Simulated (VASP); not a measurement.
Wanted: the native input for a VASP 6.6.1 run.

```
Task                   : single point
Functional             : PBE
Potentials or basis    : VASP PAW PBE potentials, release 64 (Co, Ru_pv)
Cutoff                 : 520 eV
k mesh                 : 6 × 6 × 2
Occupations            : gaussian, width 0.1 eV
Spin                   : collinear spin, ferromagnetic start
Starting moments       : [3.0, 0.0, 0.0, 0.0, 0.0, 0.0] μB
Dipole correction      : no
Further INCAR settings : ALGO = Normal; EDIFF = 1e-06; NBANDS = 52
```

The structure of CoRu5 lies in POSCAR:

```
CoRu5
1.0
    2.6594077000      0.0000000000      0.0000000000
   -1.3297038500      2.3031146200      0.0000000000
    0.0000000000      0.0000000000     12.6231034200
Co Ru
1 5
Direct
    0.6666666700      0.3333333300      0.5000000000
    0.3333333300      0.6666666700      0.0000000000
    0.3333333300      0.6666666700      0.3333333300
    0.3333333300      0.6666666700      0.6666666700
    0.6666666700      0.3333333300      0.1666666700
    0.6666666700      0.3333333300      0.8333333300
```

The input as run:

INCAR

```
SYSTEM = CoRu5
PREC     = Accurate       ! precision mode
ENCUT    = 520            ! plane-wave cutoff, eV
EDIFF    = 1E-6           ! SCF threshold, eV
ISMEAR   = 0              ! smearing method
SIGMA    = 0.1            ! smearing width, eV
LREAL    = .False.        ! projectors in reciprocal space
LASPH    = .True.         ! aspherical terms in the spheres
NELM     = 150            ! most SCF steps
ALGO     = Normal         ! electronic algorithm
ISIF     = 2              ! what is computed and relaxed
LWAVE    = .False.        ! write WAVECAR
LCHARG   = .True.         ! write CHGCAR
ISPIN    = 2              ! spin polarisation
MAGMOM   = 3 0 0 0 0 0    ! initial moments
LORBIT   = 11             ! projections on sites
LMAXMIX  = 4              ! l up to which the mixer works
GGA      = PE             ! functional
LELF     = .True.         ! ELF
LVHAR    = .True.       
NBANDS   = 52             ! bands
```

KPOINTS

```
regular mesh
0
Gamma
  6 6 2
  0 0 0
```

Potentials or basis: VASP PAW PBE potentials, release 64 (Co, Ru_pv).

Command:

```bash
$ cat potpaw_PBE.64/Co/POTCAR potpaw_PBE.64/Ru_pv/POTCAR > POTCAR
$ mpirun -np 1 vasp_std > vasp.out
```

Results of the run:

```yaml
Pressure: 13.5 GPa
Largest_force: 0.716 eV/Å
Net_moment: 1.42 μB per cell
Site_moments: Co +1.42; Ru -0.06, +0.04, +0.01 (each value once) μB
Valence_electrons_inside_the_program's_atomic_spheres: Co 8.15; Ru 12.79, 12.70, 12.78 (each value once)
```

Caveat: the k points lie up to 0.45 Å⁻¹ apart.

Wall time 4.2 min on 1 thread of Intel(R) Xeon(R) Platinum 8375C CPU @ 2.90GHz (Ice Lake), with other jobs on the host, peak memory 0.26 GiB.
